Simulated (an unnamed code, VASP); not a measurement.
# One calculation of AlN, two programs

File INCAR:

```
PREC     = Accurate       # precision mode
ENCUT    = 520            # plane-wave cutoff, eV
EDIFF    = 1E-6           # SCF threshold, eV
ISMEAR   = 0              # smearing method
SIGMA    = 0.05           # smearing width, eV
LREAL    = False          # projectors in reciprocal space
LASPH    = True           # aspherical terms in the spheres
NELM     = 60             # most SCF steps
ALGO     = Normal         # electronic algorithm
ISIF     = 2              # what is computed and relaxed
LWAVE    = False          # write WAVECAR
LCHARG   = False          # write CHGCAR
GGA      = CA             # functional
IBRION   = 2              # ionic algorithm
NSW      = 50             # ionic steps
EDIFFG   = -0.01          # ionic threshold
```

The input KPOINTS:

```
Automatic mesh
0
Gamma
  9 9 6
```

The input POSCAR:

```
AlN
1.0
    2.9960000000      0.0000000000      0.0000000000
   -1.4980000000      2.5946121098      0.0000000000
    0.0000000000      0.0000000000      4.3504000000
Al N
2 2
Direct
    0.3333333333      0.6666666667      0.0015210172
    0.6666666667      0.3333333333      0.5015210172
    0.3333333333      0.6666666667      0.3834789828
    0.6666666667      0.3333333333      0.8834789828
```

Input for the unnamed code:

```yaml
crystal:
  lattice:
    - [2.996, 0.0, 0.0]
    - [-1.498, 2.5946121098, 0.0]
    - [0.0, 0.0, 4.3504]
  atoms:
    - { symbol: Al, position: [0.3333333333, 0.6666666667, 0.0015210172] }
    - { symbol: Al, position: [0.6666666667, 0.3333333333, 0.5015210172] }
    - { symbol: "N", position: [0.3333333333, 0.6666666667, 0.3834789828] }
    - { symbol: "N", position: [0.6666666667, 0.3333333333, 0.8834789828] }
basis:
  ecutwfc: 520.0
kpoints:
  mp_grid: { grid: [9, 9, 6] }
hamiltonian:
  xc: lda
  pseudopotentials: { kind: paw, paw: { folder: soft_1 } }
scf:
  occupations: { method: gaussian, width: 0.05 }
output:
  forces: true
  stress: true
  eigenvalues: true
  write_density: true
  write_potential: true
  elf: true
  volumetric_format: npy
relax:
  adjacent_minimum: "off"
  f_tol: 0.01
  max_steps: 30
```

Alike in both runs: task relaxation of the atoms; functional LDA; k mesh 9 × 9 × 6; occupations gaussian, width 0.05 eV; no spin polarisation.

```csv
,VASP,unnamed code
version,VASP 6.6.1,unnamed code
potentials or method,"VASP PAW LDA potentials, release 64 (Al, N), cutoff 520 eV","scalar-relativistic, plane waves, PAW"
valence electrons in the cell,16,16
```

|  | VASP | unnamed code | unnamed code less VASP |
| --- | --- | --- | --- |
| gap on the k mesh at the Fermi level, each at its own relaxed structure (eV) | 4.65 | 4.67 | +0.020 |

LDA's correlation is that of Perdew and Zunger in VASP and of Perdew and Wang (1992) in the unnamed code. The unnamed code's warnings: stress scf threshold loose.

Cost of the runs:

|  | unnamed code | VASP |
| --- | --- | --- |
| wall time | 15 s | not given |
| run on | 1 thread | 1 core |
| processor | Intel Xeon Platinum 8259CL (Skylake/Cascade Lake) | Intel Xeon 6975P-C |
| launch command | `dft run input.yaml --threads 1 --pin off --max-ram 2048MiB --backend cpu --events-out ev --progress --plain --runs-dir out` | `mpirun -np 1 vasp_std > vasp.out` |

Each time is that of a single run on a shared host, so it is rough. The unnamed code's time covers its whole relaxation, of 6 steps. The unnamed code was a development build. These times show the scale of the cost.
